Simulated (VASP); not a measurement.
# TaTe (Pm-3m) in VASP: further runs, part 2 of 2

VASP 6.6.1. Earlier steps stand in the parts before.

**4. Relaxation of cell and atoms, PBEsol**

Contents of INCAR:

```
PREC = Accurate ; ENCUT = 500
EDIFF = 1E-7 ; ISMEAR = -1
SIGMA = 0.05 ; LREAL = False
LASPH = True ; NELM = 120
ALGO = Normal ; ISIF = 3
LWAVE = False ; LCHARG = False
GGA = PS ; IBRION = 2
NSW = 60 ; EDIFFG = -0.01
GGA_COMPAT = False ; NELMIN = 4
```

Contents of KPOINTS:

```
Automatic mesh
0
Gamma
  7 7 7
```

Contents of POSCAR:

```
TaTe
1.0
    3.6169455900      0.0000000000      0.0000000000
    0.0000000000      3.6169455900      0.0000000000
    0.0000000000      0.0000000000      3.6169455900
Ta Te
1 1
Direct
    0.0000000000      0.0000000000      0.0000000000
    0.5000000000      0.5000000000      0.5000000000
```

Potentials or basis: VASP PAW PBE potentials, release 64 (Ta_pv, Te).

The run is started by

```sh
$ cat potpaw_PBE.64/Ta_pv/POTCAR potpaw_PBE.64/Te/POTCAR > POTCAR
$ mpirun -np 1 vasp_std > vasp.out
```

OUTCAR:

```text
PREC = Accurate
   ENCUT = 500
   EDIFF = 1E-7
   ISMEAR = -1
   LREAL = False
   LASPH = True
   NELM = 120
   ISIF = 3
   GGA = PS
   IBRION = 2
   NSW = 60
   EDIFFG = -0.01
   NELMIN = 4

 ion  position               nearest neighbor table
   1  0.000  0.000  0.000-   2 3.13   2 3.13   2 3.13   2 3.13   2 3.13   2 3.13   2 3.13   2 3.13

   2  0.500  0.500  0.500-   1 3.13   1 3.13   1 3.13   1 3.13   1 3.13   1 3.13   1 3.13   1 3.13

  LATTYP: Found a simple cubic cell.
 ALAT       =     3.6169455900

  Lattice vectors:

 A1 = (   3.6169455900,   0.0000000000,   0.0000000000)
 A2 = (   0.0000000000,   3.6169455900,   0.0000000000)
 A3 = (   0.0000000000,   0.0000000000,   3.6169455900)

Analysis of symmetry for initial positions (statically):
=====================================================================
 Subroutine PRICEL returns:
 Original cell was already a primitive cell.

 Routine SETGRP: Setting up the symmetry group for a
 simple cubic supercell.

 Subroutine GETGRP returns: Found 48 space group operations
 (whereof 48 operations were pure point group operations)
 out of a pool of 48 trial point group operations.

The static configuration has the point symmetry O_h .

Analysis of symmetry for dynamics (positions and initial velocities):
=====================================================================
 Subroutine PRICEL returns:
 Original cell was already a primitive cell.

[... 160 lines left out ...]
  in kB     -203.8689599   -203.8689599   -203.8689599     -0.0000000     -0.0000000      0.0000000
  external PRESSURE =    -203.8689599 kB  Pullay stress =       0.0000000 kB
[... 59 lines left out ...]
--------------------------------------- Ionic step        3  -------------------------------------------

 number of electron      17.0000003 magnetization

 E-fermi :   9.9270     XC(G=0): -12.1037

 val. band max:        9.8339829157   @ k =   0.4286   0.4286   0.1429
 cond. band min:       9.9455014933   @ k =   0.2857   0.1429   0.1429
 fundamental gap:      0.1115185775
 Fermi energy:         9.9269839684

 k-point     1 :       0.0000    0.0000    0.0000
  band No.  band energies     occupation
      1     -24.9950      2.00000
      2     -24.9950      2.00000
      3     -24.9950      2.00000
      4      -5.2059      2.00000
      5       6.9372      2.00000
      6       6.9372      2.00000
      7       8.4147      2.00000
      8       8.4147      2.00000
      9       8.4147      2.00000
     10      11.2806      0.00000
     11      11.2806      0.00000
     12      11.2806      0.00000
[... 354 lines left out ...]
--------------------------------------- Ionic step        5  -------------------------------------------

 number of electron      17.0000000 magnetization

 Free energy of the ion-electron system (eV)
  ---------------------------------------------------
  ext. energy  EPLUGINS =         0.00000000
  ---------------------------------------------------
  free energy    TOTEN  =       -15.89777022 eV

  energy without entropy =      -15.88255525  energy(sigma->0) =      -15.89016273

 E-fermi :  10.1107     XC(G=0): -12.1732

 val. band max:       10.0138070326   @ k =   0.4286   0.4286   0.1429
 cond. band min:      10.1252955225   @ k =   0.2857   0.1429   0.1429
 fundamental gap:      0.1114884899
 Fermi energy:        10.1106706681

 k-point     1 :       0.0000    0.0000    0.0000
  band No.  band energies     occupation
      1     -24.7777      2.00000
      2     -24.7777      2.00000
      3     -24.7777      2.00000
      4      -5.1323      2.00000
      5       7.0581      2.00000
      6       7.0581      2.00000
      7       8.6083      2.00000
      8       8.6083      2.00000
      9       8.6083      2.00000
     10      11.4914      0.00000
     11      11.4914      0.00000
     12      11.4914      0.00000
[... 312 lines left out ...]
  FREE ENERGIE OF THE ION-ELECTRON SYSTEM (eV)
  ---------------------------------------------------
  free  energy   TOTEN  =       -15.8977702217 eV

  energy  without entropy=      -15.8825552473  energy(sigma->0) =      -15.89016273

 reached required accuracy - stopping structural energy minimisation
```

OSZICAR:

```text
N       E                     dE             d eps       ncg     rms          rms(c)
DAV:   1     0.888691302870E+02    0.88869E+02   -0.83057E+03   480   0.121E+03
DAV:   2    -0.124341197059E+02   -0.10130E+03   -0.98739E+02   568   0.269E+02
DAV:   3    -0.159043843791E+02   -0.34703E+01   -0.33707E+01   620   0.458E+01
[... 55 lines left out ...]
DAV:   4    -0.158977680673E+02    0.16542E-04   -0.58182E-05   536   0.648E-02    0.229E-02
DAV:   5    -0.158977703456E+02   -0.22783E-05   -0.54530E-06   604   0.236E-02    0.569E-03
DAV:   6    -0.158977703607E+02   -0.15023E-07   -0.11021E-06   524   0.836E-03    0.142E-03
DAV:   7    -0.158977702603E+02    0.10035E-06   -0.48843E-08   252   0.217E-03    0.981E-04
DAV:   8    -0.158977702217E+02    0.38654E-07   -0.60943E-09   244   0.713E-04
   5 F= -.15897770E+02 E0= -.15890163E+02  d E =-.678217E+00
```

Run time: 41 s. Hardware: 1 thread of Intel Xeon 8481C, shared host; peak memory 0.17 GiB.

Results:

```yaml
Free_energy: -15.8978 eV
Relaxed_volume: 19.28 Å³/atom
Relaxed_cell: a = 3.378 Å, b = 3.378 Å, c = 3.378 Å, α = 90.00°, β = 90.00°, γ = 90.00°
Space_group_after_relaxing_to_0.1_Å: Pm-3m (No. 221)
Pressure_after_relaxing: 0.0 GPa
Band_gap_on_the_k_mesh: zero (an odd number of electrons rules out a gap without spin polarisation)
```

Final structure:
```
Ta Te
1.0
     3.37847    0.00000    0.00000
     0.00000    3.37847    0.00000
     0.00000    0.00000    3.37847
Ta Te
1 1
Direct
  0.00000 0.00000 0.00000
  0.50000 0.50000 0.50000
```

Caveat: the volume moved by over 15 % at a fixed basis, so the end points are rough; the PAW data sets were made with another functional, which shifts forces and pressure a little; spin-orbit coupling is left out, which moves the levels of the heavy elements; an odd number of electrons without spin polarisation forces a metal; a magnetic or distorted state may lie lower.

**5. Single point, revPBE**

This run uses another cell than the first one, of 20.22 Å³/atom.

Contents of INCAR:

```
PREC = Accurate
ENCUT = 500
EDIFF = 1E-6
ISMEAR = -1
SIGMA = 0.05
LREAL = F
LASPH = T
NELM = 120
ALGO = Normal
ISIF = 2
LWAVE = F
LCHARG = T
GGA = RE
LELF = T
LVHAR = T
NBANDS = 16
GGA_COMPAT = F
```

Contents of KPOINTS:

```
regular mesh
0
Gamma
  7 7 7
```

Contents of POSCAR:

```
TaTe
1.0
    3.4323950434      0.0000000000      0.0000000000
    0.0000000000      3.4323950434      0.0000000000
    0.0000000000      0.0000000000      3.4323950434
Ta Te
1 1
Direct
    0.0000000000      0.0000000000      0.0000000000
    0.5000000000      0.5000000000      0.5000000000
```

The run is started by

```sh
$ cat potpaw_PBE.64/Ta_pv/POTCAR potpaw_PBE.64/Te/POTCAR > POTCAR
$ mpirun -np 1 vasp_std > vasp.out
```

Wall time 19 s (1 thread of AMD EPYC (Zen 4), shared host); peak memory 0.13 GiB.

Results (log left out):

```yaml
Free_energy: -13.7934 eV
Pressure: -0.1 GPa
Band_gap_on_the_k_mesh: zero (an odd number of electrons rules out a gap without spin polarisation)
```

Levels at points of the mesh, in eV from the Fermi level:
```
           k point  band 4  band 5  band 6  band 7  band 8  band 9  band 10  band 11  band 12  band 13
(0.00, 0.00, 0.00)  -14.87   -2.86   -2.86   -1.56   -1.56   -1.56     1.31     1.31     1.31     1.91
```

Caveat: the PAW data sets were made with another functional, which shifts forces and pressure a little; spin-orbit coupling is left out, which moves the levels of the heavy elements; an odd number of electrons without spin polarisation forces a metal; a magnetic or distorted state may lie lower.

**6. Relaxation of cell and atoms, PBE+D4**

Contents of INCAR:

```
SYSTEM = TaTe
ALGO = Normal
EDIFF = 1E-7
EDIFFG = -0.01
ENCUT = 500
GGA = PE
GGA_COMPAT = .False.
IBRION = 2
ISIF = 3
ISMEAR = -1
IVDW = 13
LASPH = .True.
LCHARG = .False.
LREAL = .False.
LWAVE = .False.
NELM = 120
NELMIN = 4
NSW = 60
PREC = Accurate
SIGMA = 0.05
```

Contents of KPOINTS:

```
k-points
0
Gamma
  7 7 7
  0 0 0
```

Contents of POSCAR:

```
TaTe
1.0
    3.6169455900      0.0000000000      0.0000000000
    0.0000000000      3.6169455900      0.0000000000
    0.0000000000      0.0000000000      3.6169455900
Ta Te
1 1
Direct
    0.0000000000      0.0000000000      0.0000000000
    0.5000000000      0.5000000000      0.5000000000
```

Potentials or basis: VASP PAW PBE potentials, release 64 (Ta_pv, Te).

The run is started by

```sh
$ cat potpaw_PBE.64/Ta_pv/POTCAR potpaw_PBE.64/Te/POTCAR > POTCAR
$ mpirun -np 1 vasp_std > vasp.out
```

Run time: 47 s. Hardware: 1 thread of Intel Xeon 8481C, shared host; peak memory 0.17 GiB.

The run converged. Its results:

```yaml
Free_energy: -15.5744 eV
Relaxed_volume: 19.45 Å³/atom
Relaxed_cell: a = 3.388 Å, b = 3.388 Å, c = 3.388 Å, α = 90.00°, β = 90.00°, γ = 90.00°
Space_group_after_relaxing_to_0.1_Å: Pm-3m (No. 221)
Energy_gained_by_relaxing: 305.3 meV/atom
Ionic_steps: 5
Pressure_after_relaxing: 0.0 GPa
Band_gap_on_the_k_mesh: zero (an odd number of electrons rules out a gap without spin polarisation)
Dispersion_energy_per_atom: -0.510 eV
```

Step by step:
```
step  energy change (eV)  largest force (eV/Å)  pressure (GPa)  volume (Å³)
   1              0.0000                0.0000          -19.26        47.32
   2              0.8242                0.0000           67.63        30.39
   3             -0.6079                0.0000           -1.86        39.39
   4             -0.6104                0.0000           -0.57        39.06
   5             -0.6107                0.0000            0.04        38.90
```

Final structure:
```yaml
crystal:
  lattice:
    - [3.38837, 0.00000, 0.00000]
    - [0.00000, 3.38837, 0.00000]
    - [0.00000, 0.00000, 3.38837]
  atoms:
    - { symbol: Ta, position: [0.00000, 0.00000, 0.00000] }
    - { symbol: Te, position: [0.50000, 0.50000, 0.50000] }
```

Levels at points of the mesh, in eV from the Fermi level:
| k point | band 6 | band 7 | band 8 | band 9 | band 10 | band 11 |
| --- | --- | --- | --- | --- | --- | --- |
| (0.00, 0.00, 0.00) | -3.02 | -1.52 | -1.52 | -1.52 | 1.37 | 1.37 |

Caveat: the volume moved by over 15 % at a fixed basis, so the end points are rough; spin-orbit coupling is left out, which moves the levels of the heavy elements; an odd number of electrons without spin polarisation forces a metal; a magnetic or distorted state may lie lower.

**7. Summary**

| task | level | cell | gap on the mesh (eV) | pressure (GPa) | relaxed volume (Å³/atom) |
| --- | --- | --- | --- | --- | --- |
| single point | revPBE | a = 3.617 Å, 2 atoms | none | -15.2 | - |
| single point | PBE | a = 3.543 Å, 2 atoms | none | -12.1 | - |
| relaxation of cell and atoms | PBEsol | relaxed from a = 3.617 Å, 2 atoms | none | 0.0 | 19.28 |
| single point | revPBE | a = 3.432 Å, 2 atoms | none | -0.1 | - |
| relaxation of cell and atoms | PBE+D4 | relaxed from a = 3.617 Å, 2 atoms | none | 0.0 | 19.45 |

Alike in all rows: potentials or basis VASP PAW PBE potentials, release 64 (Ta_pv, Te); no spin polarisation; k mesh 7 × 7 × 7; cutoff (eV) 500; smearing fermi-dirac 0.05 eV.

Caveats: spin-orbit coupling is left out, which moves the levels of the heavy elements; an odd number of electrons without spin polarisation forces a metal; a magnetic or distorted state may lie lower; the PAW data sets were made with another functional, which shifts forces and pressure a little (at least some runs); the cell stands under tension (at least some runs); the volume moved by over 15 % at a fixed basis, so the end points are rough (at least some runs).

Absolute energies hang on the potentials; compare differences alone.

The gap in the log of VASP goes by the Fermi energy; the results here count the filled bands.